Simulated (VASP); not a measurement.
# Ga2P2N in VASP: single point with PBE+D3(BJ)

Aim: the single point of Ga2P2N with PBE+D3(BJ).

Everything below comes from runs of VASP 6.6.1. Logs are shortened: lines on timing, memory, paths and dates and some standing lists are left out, and cuts for length are marked.

## Step 1: The cell of the first run

The cell holds a slab with vacuum, 10 atoms: a = 3.854 Å, b = 5.450 Å, c = 24.601 Å, α = 90.00°, β = 90.00°, γ = 90.00°.

## Step 2: Single point, PBE+D3(BJ)

Input file INCAR:

```
ALGO     = Normal         # electronic algorithm
DIPOL    = 0.5 0.5 0.533
EDIFF    = 1E-6           # SCF threshold, eV
ENCUT    = 520            # plane-wave cutoff, eV
GGA      = PE             # functional
GGA_COMPAT= False        
IDIPOL   = 3            
ISIF     = 2              # what is computed and relaxed
ISMEAR   = 0              # smearing method
IVDW     = 12             # dispersion correction
LASPH    = True           # aspherical terms in the spheres
LCHARG   = False          # write CHGCAR
LDIPOL   = True         
LREAL    = False          # projectors in reciprocal space
LWAVE    = False          # write WAVECAR
NBANDS   = 52             # bands
NELM     = 120            # most SCF steps
NELMDL   = -8           
PREC     = Accurate       # precision mode
SIGMA    = 0.05           # smearing width, eV
```

Input file KPOINTS:

```
k-points
0
Gamma
  7 5 1
```

Input file POSCAR:

```
Ga2P2N
1.0
    3.8540855100      0.0000000000      0.0000000000
    0.0000000000      5.4505000000      0.0000000000
    0.0000000000      0.0000000000     24.6011280734
Ga P N
4 4 2
Direct
    0.5000000000      0.5000000000      0.3658368825
    0.0000000000      0.0000000000      0.4441683560
    0.5000000000      0.5015991971      0.5263048442
    0.0000000000     -0.0626528750      0.5855998220
    0.0000000000      0.2500000000      0.3658368825
    0.5000000000      0.7500000000      0.4441683560
    0.0000000000      0.2545407607      0.5230311487
    0.5000000000      0.7236888751      0.6092839437
    0.5000000000      0.2356226781      0.7111757754
    0.5000000000      0.3064043267      0.7531587652
```

Potentials or basis: VASP PAW PBE potentials, release 64 (Ga_d, P, N).

Run with:

```console
> cat potpaw_PBE.64/Ga_d/POTCAR potpaw_PBE.64/P/POTCAR potpaw_PBE.64/N/POTCAR > POTCAR
> mpirun -np 1 vasp_std > vasp.out
```

OUTCAR:

```text
EDIFF = 1E-6
   ENCUT = 520
   GGA = PE
   ISIF = 2
   ISMEAR = 0
   IVDW = 12
   LASPH = True
   LREAL = False
   NELM = 120
   NELMDL = -8
   PREC = Accurate
 IVDW          = 12

 ion  position               nearest neighbor table
   1  0.500  0.500  0.366-   6 2.36   5 2.36   5 2.36
   2  0.000  0.000  0.444-   5 2.36   6 2.36   6 2.36   7 2.39
   3  0.500  0.502  0.526-   7 2.35   7 2.35   8 2.37   6 2.43
   4  0.000  0.937  0.586-   7 2.31   8 2.33   8 2.33
   5  0.000  0.250  0.366-   2 2.36   1 2.36   1 2.36
   6  0.500  0.750  0.444-   1 2.36   2 2.36   2 2.36   3 2.43
   7  0.000  0.255  0.523-   4 2.31   3 2.35   3 2.35   2 2.39
   8  0.500  0.724  0.609-   4 2.33   4 2.33   3 2.37
   9  0.500  0.236  0.711-  10 1.10
  10  0.500  0.306  0.753-   9 1.10

  LATTYP: Found a simple orthorhombic cell.
 ALAT       =     3.8540855100
 B/A-ratio  =     1.4142135627
 C/A-ratio  =     6.3831298007

  Lattice vectors:

 A1 = (   3.8540855100,   0.0000000000,   0.0000000000)
 A2 = (   0.0000000000,   5.4505000000,   0.0000000000)
 A3 = (   0.0000000000,   0.0000000000,  24.6011280734)

Analysis of symmetry for initial positions (statically):
=====================================================================
 Subroutine PRICEL returns:
 Original cell was already a primitive cell.

 Routine SETGRP: Setting up the symmetry group for a
 simple orthorhombic supercell.

 Subroutine GETGRP returns: Found  2 space group operations
 (whereof  2 operations were pure point group operations)
 out of a pool of  8 trial point group operations.

The static configuration has the point symmetry C_1h.

Analysis of symmetry for dynamics (positions and initial velocities):
=====================================================================
 Subroutine PRICEL returns:
 Original cell was already a primitive cell.

 Routine SETGRP: Setting up the symmetry group for a
 simple orthorhombic supercell.

 Subroutine GETGRP returns: Found  2 space group operations
 (whereof  2 operations were pure point group operations)
 out of a pool of  8 trial point group operations.

The dynamic configuration has the point symmetry C_1h.

 Subroutine INISYM returns: Found  2 space group operations
 (whereof  2 operations are pure point group operations),
 and found     1 'primitive' translations

----------------------------------------------------------------------------------------

                                     Primitive cell

  volume of cell :     516.7883

  direct lattice vectors                    reciprocal lattice vectors
     3.854085510  0.000000000  0.000000000     0.259464923  0.000000000  0.000000000
     0.000000000  5.450500000  0.000000000     0.000000000  0.183469406  0.000000000
     0.000000000  0.000000000 24.601128073     0.000000000  0.000000000  0.040648542

  length of vectors
     3.854085510  5.450500000 24.601128073     0.259464923  0.183469406  0.040648542

  position of ions in fractional coordinates (direct lattice)
     0.500000000  0.500000000  0.365836882
     0.000000000  0.000000000  0.444168356
     0.500000000  0.501599197  0.526304844
     0.000000000  0.937347125  0.585599822
     0.000000000  0.250000000  0.365836882
     0.500000000  0.750000000  0.444168356
     0.000000000  0.254540761  0.523031149
     0.500000000  0.723688875  0.609283944
     0.500000000  0.235622678  0.711175775
     0.500000000  0.306404327  0.753158765

  ion indices of the primitive-cell ions
   primitive index   ion index
                 1           1
                 2           2
                 3           3
                 4           4
                 5           5
                 6           6
                 7           7
                 8           8
                 9           9
                10          10

----------------------------------------------------------------------------------------

 KPOINTS: k-points

Automatic generation of k-mesh.
 Grid dimensions read from file:
 generate k-points for:    7    5    1

 Generating k-lattice:

  Cartesian coordinates                     Fractional coordinates (reciprocal lattice)
     0.037066418  0.000000000  0.000000000     0.142857143  0.000000000  0.000000000
     0.000000000  0.036693881  0.000000000     0.000000000  0.200000000  0.000000000
     0.000000000  0.000000000  0.040648542     0.000000000  0.000000000  1.000000000

  Length of vectors
     0.037066418  0.036693881  0.040648542

  Shift w.r.t. Gamma in fractional coordinates (k-lattice)
     0.000000000  0.000000000  0.000000000

 Subroutine IBZKPT returns following result:
 ===========================================

 Found     12 irreducible k-points:

 Following reciprocal coordinates:
            Coordinates               Weight
  0.000000  0.000000  0.000000      1.000000
  0.142857  0.000000  0.000000      2.000000
  0.285714  0.000000  0.000000      2.000000
  0.428571  0.000000  0.000000      2.000000
  0.000000  0.200000  0.000000      2.000000
  0.142857  0.200000  0.000000      4.000000
  0.285714  0.200000  0.000000      4.000000
  0.428571  0.200000  0.000000      4.000000
  0.000000  0.400000  0.000000      2.000000
  0.142857  0.400000  0.000000      4.000000
  0.285714  0.400000  0.000000      4.000000
  0.428571  0.400000  0.000000      4.000000
   k-points           NKPTS =     12   k-points in BZ     NKDIM =     12   number of bands    NBANDS=     52
   number of dos      NEDOS =    301   number of ions     NIONS =     10
   total plane-waves  NPLWV = 241920
   dimension x,y,z NGX =    30 NGY =   42 NGZ =  192
   dimension x,y,z NGXF=    60 NGYF=   84 NGZF=  384
   ions per type =               4   4   2
   NGX,Y,Z   is equivalent  to a cutoff of  12.94, 12.81, 12.97 a.u.
   NGXF,Y,Z  is equivalent  to a cutoff of  25.88, 25.62, 25.95 a.u.
 SYSTEM =  unknown system
   PREC   = accura    normal or accurate (medium, high low for compatibility)
   ISTART =      0    job   : 0-new  1-cont  2-samecut
   ICHARG =      2    charge: 1-file 2-atom 10-const
   ISPIN  =      1    spin polarized calculation?
   LNONCOLLINEAR =      F non collinear calculations
   LSORBIT =      F    spin-orbit coupling
   LASPH  =      T    aspherical Exc in radial PAW
   ENCUT  =  520.0 eV  38.22 Ry    6.18 a.u.   7.17 10.13 45.74*2*pi/ulx,y,z
   NELM   =    120;   NELMIN=  2; NELMDL= -8     # of ELM steps
   EDIFF  = 0.1E-05   stopping-criterion for ELM
   LREAL  =      F    real-space projection
   EDIFFG = 0.1E-04   stopping-criterion for IOM
   NSW    =      0    number of steps for IOM
   IBRION =     -1    ionic relax: 0-MD 1-quasi-New 2-CG
   NFREE  =      0    steps in history (QN), initial steepest desc. (CG)
   ISIF   =      2    stress and relaxation
   ISYM   =      2    0-nonsym 1-usesym 2-fastsym
   POTIM  = 0.5000    time-step for ionic-motion
   TEBEG  =    0.0;   TEEND  =   0.0 temperature during run
   PSTRESS=    0.0 pullay stress
   NELECT =      82.0000    total number of electrons
   NUPDOWN=      -1.0000    fix difference up-down
   EMIN   =  10.00;   EMAX   =-10.00  energy-range for DOS
   EFERMI =   0.00;   METHOD = LEGACY
   ISMEAR =     0;   SIGMA  =   0.05  broadening in eV -4-tet -1-fermi 0-gaus
   EFERMI_NEDOS =   21; number of points for ismear=-14 and -15
   IALGO  =     38    algorithm
   IMIX   =      4    mixing-type and parameters
     AMIX     =   0.40;   BMIX     =  1.00
     AMIX_MAG =   1.60;   BMIX_MAG =  1.00
  volume/ion in A,a.u.               =      51.68       348.75
  Fermi-wavevector in a.u.,A,eV,Ry     =   0.886289  1.674843 10.687480  0.785508
  Thomas-Fermi vector in A             =   2.007435
   LORBIT       =      0    0 simple, 1 ext, 2 COOP (PROOUT), +10 PAW based schemes
   GGA     = PE    functional components
   LHFCALC =     F    Hartree Fock is set to
   AEXX    =    0.0000 exact exchange contribution
   IVDW    =    12    specifies the selected vdW correction
   LEPSILON=     F    determine dielectric tensor
   LRPA    =     F    only Hartree local field effects (RPA)
 non-spin polarized calculation
 Gauss-broadening in eV      SIGMA  =   0.05
  energy-cutoff  :      520.00
  volume of cell :      516.79
 maximum number of plane-waves:     13969
 NGX is ok and might be reduce to    30
   NGX = 15   NGY = 21   NGZ = 91

 dipolmoment           0.000000      0.000000     -0.006257 electrons x Angstroem

 number of electron      82.0000004 magnetization

 dipolmoment           0.000000      0.000000      0.018235 electrons x Angstroem

 Free energy of the ion-electron system (eV)
  ---------------------------------------------------
  ext. energy  EPLUGINS =         0.00000000
  ---------------------------------------------------
  free energy    TOTEN  =       -50.50350233 eV

  energy without entropy =      -50.50350233  energy(sigma->0) =      -50.50350233

 E-fermi :  -1.4526     XC(G=0):  -4.3087

 val. band max:       -1.7510239478   @ k =   0.0000   0.0000   0.0000
 cond. band min:      -0.8531199808   @ k =   0.4286   0.4000   0.0000
 fundamental gap:      0.8979039670
 Fermi energy:        -1.4525606064

 k-point     1 :       0.0000    0.0000    0.0000
  band No.  band energies     occupation
      1     -25.1555      2.00000
      2     -16.5102      2.00000
      3     -16.4276      2.00000
      4     -16.4027      2.00000
      5     -16.3995      2.00000
      6     -16.3693      2.00000
[... 44 lines left out ...]
     51       2.7026      0.00000
     52       2.8167      0.00000
[... 603 lines left out ...]
     51       3.2260      0.00000
     52       3.7124      0.00000

------------------------ aborting loop because EDIFF is reached ----------------------------------------

 vacuum level on the upper side and lower side of the slab       (xc-potential included)        -0.081        -0.229

 Edisp (eV)   -1.91774

 E8    (eV) :    -0.8239

  FORCE on cell =-STRESS in cart. coord.  units (eV):
  Direction    XX          YY          ZZ          XY          YZ          ZX
  --------------------------------------------------------------------------------------
  -------------------------------------------------------------------------------------
  Total      -1.80849    -1.35587     1.46230     0.00000     2.25520     0.00000
  in kB      -5.60680    -4.20356     4.53350     0.00000     6.99170     0.00000
  external pressure =       -1.76 kB  Pullay stress =        0.00 kB

 VOLUME and BASIS-vectors are now :
 -----------------------------------------------------------------------------
  energy-cutoff  :      520.00
  volume of cell :      516.79
      direct lattice vectors                 reciprocal lattice vectors
     3.854085510  0.000000000  0.000000000     0.259464923  0.000000000  0.000000000
     0.000000000  5.450500000  0.000000000     0.000000000  0.183469406  0.000000000
     0.000000000  0.000000000 24.601128073     0.000000000  0.000000000  0.040648542

 POSITION                                       TOTAL-FORCE (eV/Angst)
 -----------------------------------------------------------------------------------
      1.92704      2.72525      9.00000         0.000000     -1.167915      1.418125
      0.00000      0.00000     10.92704         0.000000      0.357249      0.134371
      1.92704      2.73397     12.94769         0.000000     -0.001956     -0.001897
      0.00000      5.10901     14.40642         0.000000     -0.002445      0.002714
      0.00000      1.36262      9.00000         0.000000      0.327876     -1.375783
      1.92704      4.08788     10.92704         0.000000      0.478082     -0.179438
      0.00000      1.38737     12.86716         0.000000      0.000128      0.003103
      1.92704      3.94447     14.98907         0.000000      0.009468      0.000313
      1.92704      1.28426     17.49573         0.000000     -0.599865     -1.599313
      1.92704      1.67006     18.52856         0.000000      0.599378      1.597806
 -----------------------------------------------------------------------------------
    total drift:                                0.000000      0.000249     -0.000360

  FREE ENERGIE OF THE ION-ELECTRON SYSTEM (eV)
  ---------------------------------------------------
  free  energy   TOTEN  =       -52.4212414112 eV

  energy  without entropy=      -52.4212414112  energy(sigma->0) =      -52.42124141

 vacuum level on the upper side and lower side of the slab         3.293         3.145
```

Wall time 12 min (1 thread of Oxide Virtual Turin-like, shared host); peak memory 0.63 GiB.

What came out:

| Quantity | Value |
| --- | --- |
| Free energy | -52.4212 eV |
| Largest force | 1.837 eV/Å |
| Band gap on the k mesh | 0.90 eV (least direct gap 1.09 eV) |
| Dispersion energy per atom | -0.192 eV |

Forces in eV/Å, atoms in the order of the input:
```
Ga   0.000 -1.168  1.418
Ga   0.000  0.357  0.134
Ga   0.000 -0.002 -0.002
Ga   0.000 -0.002  0.003
P    0.000  0.328 -1.376
P    0.000  0.478 -0.179
P    0.000  0.000  0.003
P    0.000  0.009  0.000
N    0.000 -0.600 -1.599
N    0.000  0.599  1.598
```

Levels at points of the mesh, in eV from the valence-band top:
| k point | band 37 | band 38 | band 39 | band 40 | band 41 | band 42 | band 43 | band 44 | band 45 | band 46 |
| --- | --- | --- | --- | --- | --- | --- | --- | --- | --- | --- |
| (0.00, 0.00, 0.00) | -1.43 | -0.92 | -0.46 | -0.17 | 0.00 | 1.11 | 1.93 | 2.37 | 2.83 | 2.89 |

Caveat: the standard files for N, O and F lose accuracy on very short bonds.
